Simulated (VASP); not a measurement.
# Ga2TeS5 (P4/mmm) in VASP: a series of runs

Ga2TeS5 is run at these levels: PBE; tasks: single point.

Program: VASP 6.6.1. These are calculated values, not measurements. Logs are shortened: lines on timing, memory, paths and dates and some standing lists are left out, and cuts for length are marked.

### Step 1. The cell of the first run

Symmetry: P4/mmm, No. 123, tetragonal system. Conventional cell: a = 4.105 Å, b = 4.105 Å, c = 9.762 Å, α = 90.00°, β = 90.00°, γ = 90.00°. Within 3.4 Å of Ga (site symmetry 4mm) lie 1 Ga at 2.58 Å and 8 S at 2.65 to 3.18 Å. Within 3.7 Å of Te (site symmetry 4/mmm) lie 8 S at 2.80 Å and 2 Ga at 3.59 Å. Within 3.9 Å of S (site symmetry 2mm) lie 2 Ga at 2.65 Å and 2 Te at 2.80 Å and 7 S at 2.90 to 3.82 Å. Within 4.2 Å of S (site symmetry 4/mmm) lie 8 Ga at 3.18 Å and 12 S at 3.61 to 4.10 Å.

The cell was generated, and may not be a known phase.

### Step 2. Single point, PBE

File INCAR:

```
PREC = Accurate ; ENCUT = 500
EDIFF = 1E-6 ; ISMEAR = 0
SIGMA = 0.15 ; LREAL = False
LASPH = True ; NELM = 120
ALGO = Normal ; ISIF = 2
LWAVE = False ; LCHARG = False
GGA = PE ; NBANDS = 41
GGA_COMPAT = False
```

File KPOINTS:

```
Automatic mesh
0
Gamma
  3 3 2
```

File POSCAR:

```
Ga2TeS5
1.0
    4.1047669138      0.0000000000      0.0000000000
    0.0000000000      4.1047669138      0.0000000000
    0.0000000000      0.0000000000      9.7620223138
Ga Te S
2 1 5
Direct
    0.0000000000      0.0000000000      0.8679810480
    0.0000000000      0.0000000000      0.1320189520
    0.0000000000      0.0000000000      0.5000000000
    0.0000000000      0.5000000000      0.6958516204
    0.5000000000      0.0000000000      0.6958516204
    0.0000000000      0.5000000000      0.3041483796
    0.5000000000      0.0000000000      0.3041483796
    0.5000000000      0.5000000000      0.0000000000
```

Potentials or basis: VASP PAW PBE potentials, release 64 (Ga_d, Te, S).

Started as:

```bash
> cat potpaw_PBE.64/Ga_d/POTCAR potpaw_PBE.64/Te/POTCAR potpaw_PBE.64/S/POTCAR > POTCAR
> mpirun -np 1 vasp_std > vasp.out
```

OUTCAR:

```text
PREC = Accurate
   ENCUT = 500
   EDIFF = 1E-6
   ISMEAR = 0
   LREAL = False
   LASPH = True
   NELM = 120
   ISIF = 2
   GGA = PE

 ion  position               nearest neighbor table
   1  0.000  0.000  0.868-   2 2.58   4 2.65   5 2.65   4 2.65   5 2.65
   2  0.000  0.000  0.132-   1 2.58   6 2.65   7 2.65   6 2.65   7 2.65
   3  0.000  0.000  0.500-   4 2.80   5 2.80   6 2.80   7 2.80   4 2.80   6 2.80   5 2.80   7 2.80

   4  0.000  0.500  0.696-   1 2.65   1 2.65   3 2.80   3 2.80
   5  0.500  0.000  0.696-   1 2.65   1 2.65   3 2.80   3 2.80
   6  0.000  0.500  0.304-   2 2.65   2 2.65   3 2.80   3 2.80
   7  0.500  0.000  0.304-   2 2.65   2 2.65   3 2.80   3 2.80
   8  0.500  0.500  0.000-

  LATTYP: Found a simple tetragonal cell.
 ALAT       =     4.1047669138
 C/A-ratio  =     2.3782159910

  Lattice vectors:

 A1 = (   4.1047669138,   0.0000000000,   0.0000000000)
 A2 = (   0.0000000000,   4.1047669138,   0.0000000000)
 A3 = (   0.0000000000,   0.0000000000,   9.7620223138)

Analysis of symmetry for initial positions (statically):
=====================================================================
 Subroutine PRICEL returns:
 Original cell was already a primitive cell.

 Routine SETGRP: Setting up the symmetry group for a
 simple tetragonal supercell.

 Subroutine GETGRP returns: Found 16 space group operations
 (whereof 16 operations were pure point group operations)
 out of a pool of 16 trial point group operations.

The static configuration has the point symmetry D_4h.

Analysis of symmetry for dynamics (positions and initial velocities):
=====================================================================
 Subroutine PRICEL returns:
 Original cell was already a primitive cell.

 Routine SETGRP: Setting up the symmetry group for a
 simple tetragonal supercell.

 Subroutine GETGRP returns: Found 16 space group operations
 (whereof 16 operations were pure point group operations)
 out of a pool of 16 trial point group operations.

The dynamic configuration has the point symmetry D_4h.

 Subroutine INISYM returns: Found 16 space group operations
 (whereof 16 operations are pure point group operations),
 and found     1 'primitive' translations
[... 87 lines left out ...]
   NELM   =    120;   NELMIN=  2; NELMDL= -5     # of ELM steps
   EDIFF  = 0.1E-05   stopping-criterion for ELM
   LREAL  =      F    real-space projection
   EDIFFG = 0.1E-04   stopping-criterion for IOM
   NSW    =      0    number of steps for IOM
   IBRION =     -1    ionic relax: 0-MD 1-quasi-New 2-CG
   NFREE  =      0    steps in history (QN), initial steepest desc. (CG)
   ISIF   =      2    stress and relaxation
   ISYM   =      2    0-nonsym 1-usesym 2-fastsym
   POTIM  = 0.5000    time-step for ionic-motion
   TEBEG  =    0.0;   TEEND  =   0.0 temperature during run
   PSTRESS=    0.0 pullay stress
   NELECT =      62.0000    total number of electrons
   NUPDOWN=      -1.0000    fix difference up-down
   EMIN   =  10.00;   EMAX   =-10.00  energy-range for DOS
   EFERMI =   0.00;   METHOD = LEGACY
   ISMEAR =     0;   SIGMA  =   0.15  broadening in eV -4-tet -1-fermi 0-gaus
   EFERMI_NEDOS =   21; number of points for ismear=-14 and -15
   IALGO  =     38    algorithm
   IMIX   =      4    mixing-type and parameters
     AMIX     =   0.40;   BMIX     =  1.00
     AMIX_MAG =   1.60;   BMIX_MAG =  1.00
  volume/ion in A,a.u.               =      20.56       138.75
  Fermi-wavevector in a.u.,A,eV,Ry     =   1.182587  2.234766 19.027914  1.398512
  Thomas-Fermi vector in A             =   2.318838
   LORBIT       =      0    0 simple, 1 ext, 2 COOP (PROOUT), +10 PAW based schemes
   GGA     = PE    functional components
   LHFCALC =     F    Hartree Fock is set to
   AEXX    =    0.0000 exact exchange contribution
   IVDW    =     0    specifies the selected vdW correction
   LEPSILON=     F    determine dielectric tensor
   LRPA    =     F    only Hartree local field effects (RPA)
 non-spin polarized calculation
 Gauss-broadening in eV      SIGMA  =   0.15
  energy-cutoff  :      500.00
  volume of cell :      164.48
 maximum number of plane-waves:      4219
 NGX is ok and might be reduce to    30

 number of electron      62.0000033 magnetization

 Free energy of the ion-electron system (eV)
  ---------------------------------------------------
  ext. energy  EPLUGINS =         0.00000000
  ---------------------------------------------------
  free energy    TOTEN  =       -26.28162081 eV

  energy without entropy =      -26.22247653  energy(sigma->0) =      -26.25204867

 E-fermi :   5.1830     XC(G=0): -10.1015

 val. band max:        5.1387725880   @ k =   0.0000   0.0000   0.0000
 cond. band min:       5.2352652152   @ k =   0.0000   0.0000   0.5000
 fundamental gap:      0.0964926273
 Fermi energy:         5.1829923105

 k-point     1 :       0.0000    0.0000    0.0000
  band No.  band energies     occupation
      1     -10.0848      2.00000
      2      -9.5105      2.00000
      3      -9.4383      2.00000
      4      -9.4383      2.00000
      5      -9.4088      2.00000
      6      -9.3883      2.00000
[... 253 lines left out ...]
     40      10.6288      0.00000
     41      11.2624      0.00000

------------------------ aborting loop because EDIFF is reached ----------------------------------------

  FORCE on cell =-STRESS in cart. coord.  units (eV):
  Direction    XX          YY          ZZ          XY          YZ          ZX
  --------------------------------------------------------------------------------------
  -------------------------------------------------------------------------------------
  Total       -0.3133165     -0.3133165      0.2808046      0.0000000      0.0000000     -0.0000000
  in kB       -3.0519477     -3.0519477      2.7352563      0.0000000      0.0000000     -0.0000000
  external PRESSURE =      -1.1228797 kB  Pullay stress =       0.0000000 kB

 VOLUME and BASIS-vectors are now :
 -----------------------------------------------------------------------------
  energy-cutoff  :      500.00
  volume of cell :      164.48
      direct lattice vectors                 reciprocal lattice vectors
     4.104766914  0.000000000  0.000000000     0.243619192  0.000000000  0.000000000
     0.000000000  4.104766914  0.000000000     0.000000000  0.243619192  0.000000000
     0.000000000  0.000000000  9.762022314     0.000000000  0.000000000  0.102437791

 POSITION                                       TOTAL-FORCE (eV/Angst)
 -----------------------------------------------------------------------------------
      0.00000      0.00000      8.47325        -0.000000      0.000000      0.070315
      0.00000      0.00000      1.28877         0.000000      0.000000     -0.070315
      0.00000      0.00000      4.88101        -0.000000      0.000000      0.000000
      0.00000      2.05238      6.79292        -0.000000     -0.000000     -0.027846
      2.05238      0.00000      6.79292         0.000000      0.000000     -0.027846
      0.00000      2.05238      2.96910         0.000000     -0.000000      0.027846
      2.05238      0.00000      2.96910        -0.000000      0.000000      0.027846
      2.05238      2.05238      0.00000        -0.000000      0.000000      0.000000
 -----------------------------------------------------------------------------------
    total drift:                               -0.000000      0.000000      0.000000

  FREE ENERGIE OF THE ION-ELECTRON SYSTEM (eV)
  ---------------------------------------------------
  free  energy   TOTEN  =       -26.2816208070 eV

  energy  without entropy=      -26.2224765258  energy(sigma->0) =      -26.25204867
```

OSZICAR:

```text
N       E                     dE             d eps       ncg     rms          rms(c)
DAV:   1     0.550785232743E+03    0.55079E+03   -0.26209E+04   524   0.179E+03
DAV:   2     0.589476640701E+02   -0.49184E+03   -0.46855E+03   532   0.485E+02
DAV:   3    -0.223550021988E+02   -0.81303E+02   -0.76826E+02   600   0.147E+02
[... 15 lines left out ...]
DAV:  19    -0.262816685741E+02    0.26111E-03   -0.29746E-04   616   0.584E-02    0.279E-01
DAV:  20    -0.262816338262E+02    0.34748E-04   -0.35212E-05   648   0.221E-02    0.120E-01
DAV:  21    -0.262816279773E+02    0.58489E-05   -0.23552E-06   504   0.648E-03    0.852E-02
DAV:  22    -0.262816212641E+02    0.67132E-05   -0.98491E-06   502   0.127E-02    0.167E-02
DAV:  23    -0.262816208070E+02    0.45714E-06   -0.75880E-07   357   0.431E-03
   1 F= -.26281621E+02 E0= -.26252049E+02  d E =-.591443E-01
```

It took 76 s on 1 thread of Intel Xeon 8481C, shared host; peak memory 0.26 GiB.

Results:

```yaml
Free_energy: -26.2816 eV
Pressure: -0.1 GPa
Largest_force: 0.070 eV/Å
Band_gap_on_the_k_mesh: zero (bands 31 and 32 overlap by 0.13 eV)
```

Forces on the atoms (eV/Å):
```
Ga   0.000  0.000  0.070
Ga   0.000  0.000 -0.070
Te   0.000  0.000  0.000
S    0.000  0.000 -0.028
S    0.000  0.000 -0.028
S    0.000  0.000  0.028
S    0.000  0.000  0.028
S    0.000  0.000  0.000
```

Levels at points of the mesh, in eV from the Fermi level:
| k point | band 29 | band 30 | band 31 | band 32 | band 33 | band 34 |
| --- | --- | --- | --- | --- | --- | --- |
| (0.00, 0.00, 0.00) | -0.31 | -0.04 | -0.04 | 0.79 | 0.79 | 0.97 |
| (0.00, 0.00, 0.50) | -0.43 | -0.43 | 0.05 | 0.77 | 0.77 | 0.92 |

Caveat: the k points lie up to 0.51 Å⁻¹ apart; spin-orbit coupling is left out, which moves the levels of the heavy elements.

### Step 3. Single point, PBE

This run uses another cell than the first one, of 36.92 Å³/atom.

File INCAR:

```
SYSTEM = Ga2TeS5
  PREC = Accurate
  ENCUT = 500
  EDIFF = 1E-6
  ISMEAR = 0
  SIGMA = 0.15
  LREAL = .False.
  LASPH = .True.
  NELM = 120
  ALGO = Normal
  ISIF = 2
  LWAVE = .False.
  LCHARG = .False.
  GGA = PE
  NBANDS = 41
  GGA_COMPAT = .False.
```

File KPOINTS:

```
regular mesh
0
Gamma
  2 2 2
  0 0 0
```

File POSCAR:

```
Ga2TeS5
1.0
    7.7538440981      0.0000000000      0.0000000000
    0.0000000000      7.7538440981      0.0000000000
    0.0000000000      0.0000000000      4.9131200023
Ga Te S
2 1 5
Direct
    0.0000000000      0.0000000000      0.0000000000
    0.5000000000      0.5000000000      0.5000000000
    0.5000000000      0.5000000000      0.0000000000
    0.6245004950      0.0000000000      0.0000000000
    0.3754995050      0.0000000000      0.0000000000
    0.0000000000      0.6245004950      0.0000000000
    0.0000000000      0.3754995050      0.0000000000
    0.0000000000      0.0000000000      0.5000000000
```

Potentials or basis: VASP PAW PBE potentials, release 64 (Ga_d, Te, S).

Started as:

```bash
> cat potpaw_PBE.64/Ga_d/POTCAR potpaw_PBE.64/Te/POTCAR potpaw_PBE.64/S/POTCAR > POTCAR
> mpirun -np 1 vasp_std > vasp.out
```

Wall time 90 s (1 thread of Intel Xeon 8481C, shared host); peak memory 0.37 GiB.

It converged, with:

- Free energy: -26.2487 eV
- Pressure: -0.1 GPa
- Largest force: 0.213 eV/Å
- Band gap on the k mesh: zero (bands 31 and 32 overlap by 0.41 eV)

Forces in eV/Å, atoms in the order of the input:
```
Ga   0.000  0.000  0.000
Ga   0.000  0.000  0.000
Te   0.000  0.000  0.000
S   -0.213  0.000  0.000
S    0.213  0.000  0.000
S    0.000 -0.213  0.000
S    0.000  0.213  0.000
S    0.000  0.000  0.000
```

Stress tensor (GPa, compression positive):
```
-0.13  0.00  0.00
 0.00 -0.13  0.00
 0.00  0.00  0.03
```

Levels at points of the mesh, in eV from the Fermi level:
| k point | band 27 | band 28 | band 29 | band 30 | band 31 | band 32 | band 33 | band 34 |
| --- | --- | --- | --- | --- | --- | --- | --- | --- |
| (0.00, 0.00, 0.00) | -1.46 | -1.46 | -1.05 | -1.05 | -0.70 | -0.04 | -0.04 | 0.35 |
| (0.50, 0.00, 0.00) | -1.57 | -1.57 | -1.11 | -1.04 | -0.12 | -0.06 | -0.04 | 0.11 |
| (0.50, 0.50, 0.00) | -1.67 | -1.67 | -1.08 | -1.08 | 0.03 | 0.03 | 0.09 | 0.12 |
| (0.00, 0.00, 0.50) | -0.63 | -0.35 | -0.35 | 0.34 | 0.34 | 0.37 | 1.19 | 1.19 |
| (0.50, 0.00, 0.50) | -0.81 | -0.52 | -0.35 | -0.29 | 0.10 | 0.35 | 1.47 | 1.55 |
| (0.50, 0.50, 0.50) | -0.96 | -0.96 | -0.42 | -0.13 | 0.06 | 0.06 | 1.55 | 1.72 |

Caveat: the k points lie up to 0.64 Å⁻¹ apart; spin-orbit coupling is left out, which moves the levels of the heavy elements.

(Part 1 of 2 ends here.)

The gap in the log of VASP goes by the Fermi energy; the results here count the filled bands.